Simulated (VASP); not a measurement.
# SnO in VASP: relaxation of cell and atoms with PBE

Aim: the relaxation of cell and atoms of SnO with PBE.

Program: VASP 6.6.1. These are calculated values, not measurements. Logs are shortened: lines on timing, memory, paths and dates and some standing lists are left out, and cuts for length are marked.

### 1 The cell of the first run

The typed cell holds 8 atoms: a = 3.831 Å, b = 3.831 Å, c = 10.075 Å, α = 90.00°, β = 90.00°, γ = 90.00°.

### 2 Relaxation of cell and atoms, PBE, target pressure 3 GPa, at which the enthalpy is minimised

The input, INCAR:

```
SYSTEM = SnO
PREC     = Accurate       ! precision mode
ENCUT    = 600            ! plane-wave cutoff, eV
EDIFF    = 1E-7           ! SCF threshold, eV
ISMEAR   = 0              ! smearing method
SIGMA    = 0.02           ! smearing width, eV
LREAL    = .FALSE.        ! projectors in reciprocal space
LASPH    = .TRUE.         ! aspherical terms in the spheres
NELM     = 100            ! most SCF steps
ALGO     = Fast           ! electronic algorithm
ISIF     = 3              ! what is computed and relaxed
LWAVE    = .FALSE.        ! write WAVECAR
LCHARG   = .FALSE.        ! write CHGCAR
GGA      = PE             ! functional
IBRION   = 2              ! ionic algorithm
NSW      = 70             ! ionic steps
EDIFFG   = -0.008         ! ionic threshold
PSTRESS  = 30.0         
KPAR     = 4
```

The input, KPOINTS:

```
Automatic mesh
0
G
  10 10 4
  0 0 0
```

The input, POSCAR:

```
SnO
1.0
    2.7091266858     -2.7091110949      0.0000000000
    2.7091266858      2.7091110949      0.0000000000
    0.0000000000      0.0000000000     10.0748057228
Sn O
4 4
Direct
    0.7500305448      0.2499694552      0.8640168211
    0.2499694552      0.7500305448      0.1359831789
    0.7499694552      0.2500305448      0.3640168211
    0.2500305448      0.7499694552      0.6359831789
    0.2499620156      0.2500379844      0.2500000000
    0.7500379844      0.7499620156      0.7500000000
    0.2500379844      0.2499620156      0.7500000000
    0.7499620156      0.7500379844      0.2500000000
```

Potentials or basis: VASP PAW PBE potentials, release 64 (Sn_d, O).

On the command line:

```bash
$ cat potpaw_PBE.64/Sn_d/POTCAR potpaw_PBE.64/O/POTCAR > POTCAR
$ mpirun -np 4 vasp_std > vasp.out
```

OUTCAR:

```text
SYSTEM = SnO
   PREC = Accurate
   ENCUT = 600
   EDIFF = 1E-7
   ISMEAR = 0
   LREAL = .FALSE.
   LASPH = .TRUE.
   NELM = 100
   ISIF = 3
   GGA = PE
   IBRION = 2
   NSW = 70
   EDIFFG = -0.008
   PSTRESS = 30.0

 ion  position               nearest neighbor table
   1  0.750  0.250  0.864-   6 2.23   7 2.23   7 2.23   6 2.23   4 3.55   4 3.55   4 3.55   4 3.55

   2  0.250  0.750  0.136-   5 2.23   8 2.23   5 2.23   8 2.23   3 3.55   3 3.55   3 3.55   3 3.55

   3  0.750  0.250  0.364-   5 2.23   8 2.23   8 2.23   5 2.23   2 3.55   2 3.55   2 3.55   2 3.55

   4  0.250  0.750  0.636-   6 2.23   7 2.23   6 2.23   7 2.23   1 3.55   1 3.55   1 3.55   1 3.55

   5  0.250  0.250  0.250-   2 2.23   3 2.23   3 2.23   2 2.23
   6  0.750  0.750  0.750-   1 2.23   4 2.23   1 2.23   4 2.23
   7  0.250  0.250  0.750-   1 2.23   4 2.23   4 2.23   1 2.23
   8  0.750  0.750  0.250-   2 2.23   3 2.23   2 2.23   3 2.23

  LATTYP: Found a simple tetragonal cell.
 ALAT       =     3.8312726768
 C/A-ratio  =     2.6296237759

  Lattice vectors:

 A1 = (   2.7091266858,  -2.7091110949,   0.0000000000)
 A2 = (   2.7091266858,   2.7091110949,   0.0000000000)
 A3 = (   0.0000000000,   0.0000000000,  10.0748057228)

Analysis of symmetry for initial positions (statically):
=====================================================================
 Subroutine PRICEL returns:
 Original cell was already a primitive cell.

 Routine SETGRP: Setting up the symmetry group for a
 simple tetragonal supercell.

 Subroutine GETGRP returns: Found  8 space group operations
 (whereof  4 operations were pure point group operations)
 out of a pool of 16 trial point group operations.

The static configuration has the point symmetry C_2h.
 The point group associated with its full space group is D_2h.

Analysis of symmetry for dynamics (positions and initial velocities):
=====================================================================
 Subroutine PRICEL returns:
 Original cell was already a primitive cell.

 Routine SETGRP: Setting up the symmetry group for a
 simple tetragonal supercell.

 Subroutine GETGRP returns: Found  8 space group operations
 (whereof  4 operations were pure point group operations)
 out of a pool of 16 trial point group operations.

The dynamic configuration has the point symmetry C_2h.
 The point group associated with its full space group is D_2h.

 Subroutine INISYM returns: Found  8 space group operations
 (whereof  4 operations are pure point group operations),
 and found     1 'primitive' translations

----------------------------------------------------------------------------------------

                                     Primitive cell

  volume of cell :     147.8846

  direct lattice vectors                    reciprocal lattice vectors
     2.709126686 -2.709111095  0.000000000     0.184561321 -0.184562383  0.000000000
     2.709126686  2.709111095  0.000000000     0.184561321  0.184562383  0.000000000
     0.000000000  0.000000000 10.074805723     0.000000000  0.000000000  0.099257497

  length of vectors
     3.831272677  3.831272677 10.074805723     0.261009874  0.261009874  0.099257497

  position of ions in fractional coordinates (direct lattice)
     0.750030545  0.249969455  0.864016821
     0.249969455  0.750030545  0.135983179
     0.749969455  0.250030545  0.364016821
     0.250030545  0.749969455  0.635983179
     0.249962016  0.250037984  0.250000000
     0.750037984  0.749962016  0.750000000
     0.250037984  0.249962016  0.750000000
     0.749962016  0.750037984  0.250000000

  ion indices of the primitive-cell ions
   primitive index   ion index
                 1           1
                 2           2
                 3           3
                 4           4
                 5           5
                 6           6
                 7           7
                 8           8

----------------------------------------------------------------------------------------

 KPOINTS: Automatic mesh

Automatic generation of k-mesh.
 Grid dimensions read from file:
 generate k-points for:   10   10    4

 Generating k-lattice:

  Cartesian coordinates                     Fractional coordinates (reciprocal lattice)
     0.018456132 -0.018456238  0.000000000     0.100000000  0.000000000  0.000000000
     0.018456132  0.018456238  0.000000000     0.000000000  0.100000000  0.000000000
     0.000000000  0.000000000  0.024814374     0.000000000  0.000000000  0.250000000

  Length of vectors
     0.026100987  0.026100987  0.024814374

  Shift w.r.t. Gamma in fractional coordinates (k-lattice)
     0.000000000  0.000000000  0.000000000

 Subroutine IBZKPT returns following result:
 ===========================================

 Found     93 irreducible k-points:

 Following reciprocal coordinates:
            Coordinates               Weight
  0.000000  0.000000  0.000000      1.000000
  0.100000 -0.000000  0.000000      4.000000
  0.200000 -0.000000  0.000000      4.000000
  0.300000  0.000000  0.000000      4.000000
  0.400000  0.000000  0.000000      4.000000
  0.500000  0.000000  0.000000      2.000000
[... 16 lines left out ...]
  0.300000  0.300000  0.000000      2.000000
 -0.300000  0.300000  0.000000      2.000000
 [... further k-points ...]
   k-points           NKPTS =     93   k-points in BZ     NKDIM =     93   number of bands    NBANDS=     48
   number of dos      NEDOS =    301   number of ions     NIONS =      8
   total plane-waves  NPLWV =  81920
   dimension x,y,z NGX =    32 NGY =   32 NGZ =   80
   dimension x,y,z NGXF=    64 NGYF=   64 NGZF=  160
   ions per type =               4   4
   NGX,Y,Z   is equivalent  to a cutoff of  13.89, 13.89, 13.20 a.u.
   NGXF,Y,Z  is equivalent  to a cutoff of  27.77, 27.77, 26.40 a.u.
 SYSTEM =  SnO
   PREC   = accura    normal or accurate (medium, high low for compatibility)
   ISTART =      0    job   : 0-new  1-cont  2-samecut
   ICHARG =      2    charge: 1-file 2-atom 10-const
   ISPIN  =      1    spin polarized calculation?
   LNONCOLLINEAR =      F non collinear calculations
   LSORBIT =      F    spin-orbit coupling
   LASPH  =      T    aspherical Exc in radial PAW
   ENCUT  =  600.0 eV  44.10 Ry    6.64 a.u.   7.65  7.65 20.12*2*pi/ulx,y,z
   NELM   =    100;   NELMIN=  2; NELMDL= -5     # of ELM steps
   EDIFF  = 0.1E-06   stopping-criterion for ELM
   LREAL  =      F    real-space projection
   EDIFFG = -.8E-02   stopping-criterion for IOM
   NSW    =     70    number of steps for IOM
   IBRION =      2    ionic relax: 0-MD 1-quasi-New 2-CG
   NFREE  =      1    steps in history (QN), initial steepest desc. (CG)
   ISIF   =      3    stress and relaxation
   ISYM   =      2    0-nonsym 1-usesym 2-fastsym
   POTIM  = 0.5000    time-step for ionic-motion
   TEBEG  =    0.0;   TEEND  =   0.0 temperature during run
   PSTRESS=   30.0 pullay stress
   NELECT =      80.0000    total number of electrons
   NUPDOWN=      -1.0000    fix difference up-down
   EMIN   =  10.00;   EMAX   =-10.00  energy-range for DOS
   EFERMI =   0.00;   METHOD = LEGACY
   ISMEAR =     0;   SIGMA  =   0.02  broadening in eV -4-tet -1-fermi 0-gaus
   EFERMI_NEDOS =   21; number of points for ismear=-14 and -15
   IALGO  =     68    algorithm
   IMIX   =      4    mixing-type and parameters
     AMIX     =   0.40;   BMIX     =  1.00
     AMIX_MAG =   1.60;   BMIX_MAG =  1.00
  volume/ion in A,a.u.               =      18.49       124.75
  Fermi-wavevector in a.u.,A,eV,Ry     =   1.333922  2.520748 24.209512  1.779349
  Thomas-Fermi vector in A             =   2.462743
   LORBIT       =      0    0 simple, 1 ext, 2 COOP (PROOUT), +10 PAW based schemes
   GGA     = PE    functional components
   LHFCALC =     F    Hartree Fock is set to
   AEXX    =    0.0000 exact exchange contribution
   IVDW    =     0    specifies the selected vdW correction
   LEPSILON=     F    determine dielectric tensor
   LRPA    =     F    only Hartree local field effects (RPA)
 conjugate gradient relaxation of ions
 non-spin polarized calculation
 RMM-DIIS sequential band-by-band and
 Gauss-broadening in eV      SIGMA  =   0.02
  energy-cutoff  :      600.00
  volume of cell :      147.88
 maximum number of plane-waves:      4969
   NGX = 15   NGY = 15   NGZ = 41

--------------------------------------- Ionic step        1  -------------------------------------------

 number of electron      80.0000023 magnetization

 Free energy of the ion-electron system (eV)
  ---------------------------------------------------
  ext. energy  EPLUGINS =         0.00000000
  ---------------------------------------------------
  free energy    TOTEN  =       -45.42046012 eV

  energy without entropy =      -45.42046012  energy(sigma->0) =      -45.42046012

------------------------ aborting loop because EDIFF is reached ----------------------------------------

  FORCE on cell =-STRESS in cart. coord.  units (eV):
  Direction    XX          YY          ZZ          XY          YZ          ZX
  --------------------------------------------------------------------------------------
  -------------------------------------------------------------------------------------
  Total        2.5964011      2.5972073      2.0165227      0.0000000     -0.0000000      0.0000000
  in kB       28.1293409     28.1380759     21.8469543      0.0000000     -0.0000000      0.0000000
  external PRESSURE =      -3.9618763 kB  Pullay stress =      30.0000000 kB
[... 31 lines left out ...]
--------------------------------------- Ionic step        2  -------------------------------------------

 number of electron      80.0000003 magnetization

 E-fermi :   6.6918     XC(G=0):  -9.9919

 val. band max:        6.5959075503   @ k =   0.0000   0.0000   0.0000
 cond. band min:       6.8772179787   @ k =   0.5000   0.5000   0.0000
 fundamental gap:      0.2813104284
 Fermi energy:         6.6918462765

 k-point     1 :       0.0000    0.0000    0.0000
  band No.  band energies     occupation
      1     -15.3063      2.00000
      2     -15.2950      2.00000
      3     -14.9289      2.00000
      4     -14.9174      2.00000
      5     -14.9078      2.00000
      6     -14.9078      2.00000
[... 1213 lines left out ...]
     47      11.4870      0.00000
     48      11.7318      0.00000

 [... further k-points ...]

------------------------ aborting loop because EDIFF is reached ----------------------------------------

  FORCE on cell =-STRESS in cart. coord.  units (eV):
  Direction    XX          YY          ZZ          XY          YZ          ZX
  --------------------------------------------------------------------------------------
  -------------------------------------------------------------------------------------
  Total        2.0377753      2.0378943      0.9095447      0.0000000     -0.0000000      0.0000000
  in kB       22.2239980     22.2252951      9.9195033      0.0000000     -0.0000000      0.0000000
  external PRESSURE =     -11.8770679 kB  Pullay stress =      30.0000000 kB
[... 71 lines left out ...]
  energy  without entropy=      -45.4305168798  energy(sigma->0) =      -45.43051690

  enthalpy is  TOTEN    =       -42.6994546611 eV   P V=        2.7310622522

[... ionic steps 4 to 13 ...]

--------------------------------------- Ionic step       14  -------------------------------------------

 number of electron      80.0000035 magnetization

------------------------ aborting loop because EDIFF is reached ----------------------------------------
[... 83 lines left out ...]
--------------------------------------- Ionic step       16  -------------------------------------------

 number of electron      80.0000035 magnetization

 Free energy of the ion-electron system (eV)
  ---------------------------------------------------
  ext. energy  EPLUGINS =         0.00000000
  ---------------------------------------------------
  free energy    TOTEN  =       -45.34658741 eV

  energy without entropy =      -45.34641159  energy(sigma->0) =      -45.34649950

 E-fermi :   7.3921     XC(G=0): -10.4129

 val. band max:        7.3858450664   @ k =   0.1000  -0.0000   0.0000
 cond. band min:       7.4983395171   @ k =   0.5000   0.5000   0.2500
 fundamental gap:      0.1124944507
 Fermi energy:         7.3921272052

 k-point     1 :       0.0000    0.0000    0.0000
  band No.  band energies     occupation
      1     -14.5916      2.00000
      2     -14.5653      2.00000
      3     -14.2060      2.00000
      4     -14.1941      2.00000
      5     -14.1941      2.00000
      6     -14.1798      2.00000
[... 1213 lines left out ...]
     47      12.4021      0.00000
     48      12.4086      0.00000

 [... further k-points ...]

------------------------ aborting loop because EDIFF is reached ----------------------------------------

  FORCE on cell =-STRESS in cart. coord.  units (eV):
  Direction    XX          YY          ZZ          XY          YZ          ZX
  --------------------------------------------------------------------------------------
  -------------------------------------------------------------------------------------
  Total        2.6219188      2.6217163      2.5892534      0.0000000      0.0000000      0.0000000
  in kB       30.6862210     30.6838511     30.3039141      0.0000000      0.0000000      0.0000000
  external PRESSURE =       0.5579954 kB  Pullay stress =      30.0000000 kB
[... 27 lines left out ...]
  energy  without entropy=      -45.3464115870  energy(sigma->0) =      -45.34649950

  enthalpy is  TOTEN    =       -42.7833013426 eV   P V=        2.5632860675

 reached required accuracy - stopping structural energy minimisation
```

Run time: 73 min. Hardware: 4 MPI ranks of Oxide Virtual Turin-like, shared host; peak memory 0.7 GiB.

What came out:

```yaml
Free_energy: -45.3466 eV
Relaxed_volume: 17.11 Å³/atom
Relaxed_cell: a = 3.825 Å, b = 3.825 Å, c = 9.357 Å, α = 90.00°, β = 90.00°, γ = 90.00°
Space_group_after_relaxing_to_0.1_Å: P4/nmm (No. 129)
Energy_change_on_relaxing_the_run_minimises_the_enthalpy: +9.2 meV/atom
Ionic_steps: 16
Pressure_after_relaxing: 3.1 GPa
Largest_force_after_relaxing: 0.003 eV/Å
Band_gap_on_the_k_mesh: zero (bands 40 and 41 overlap by 0.15 eV)
```

Forces in eV/Å, atoms in the order of the input:
```
Sn   0.000  0.000  0.003
Sn   0.000  0.000 -0.003
Sn   0.000  0.000  0.003
Sn   0.000  0.000 -0.003
O    0.000  0.000  0.000
O    0.000  0.000  0.000
O    0.000  0.000  0.000
O    0.000  0.000  0.000
```

The path:
```
step  energy change (eV)  largest force (eV/Å)  pressure (GPa)  volume (Å³)
   1              0.0000                0.4680            2.60       147.88
   2             -0.0166                0.1559            1.81       146.91
   3             -0.0101                0.1813            0.98       145.85
   4              0.0024                0.1504            1.50       144.21
   5              0.0515                0.0601            2.95       140.03
   6              0.0852                0.0185            3.72       138.07
   7              0.0817                0.0245            3.62       137.61
   8              0.0848                0.0426            3.41       136.56
   9              0.1393                0.0778            3.19       134.34
  10              0.0938                0.0425            3.35       135.93
  11              0.0804                0.0513            3.11       136.58
  12              0.0667                0.0670            2.69       137.31
  13              0.0720                0.0636            2.77       137.01
  14              0.0769                0.0582            2.92       136.76
  15              0.0750                0.0593            2.89       136.86
  16              0.0739                0.0034            3.06       136.89
```

Final structure:
```
CELL_PARAMETERS angstrom
2.70460 -2.70461 0.00000
2.70460 2.70461 0.00000
0.00000 0.00000 9.35725
ATOMIC_POSITIONS crystal
Sn 0.75003 0.24997 0.87411
Sn 0.24997 0.75003 0.12589
Sn 0.74997 0.25003 0.37411
Sn 0.25003 0.74997 0.62589
O 0.24998 0.25002 0.25000
O 0.75002 0.74998 0.75000
O 0.25002 0.24998 0.75000
O 0.74998 0.75002 0.25000
```

Caveat: the cell is relaxed towards a set pressure, so the run minimises the enthalpy, not the energy; semilocal functionals underestimate gaps, and a narrow one can read as zero; spin-orbit coupling is left out, which moves the levels of the heavy elements.

The gap in the log of VASP goes by the Fermi energy; the results here count the filled bands.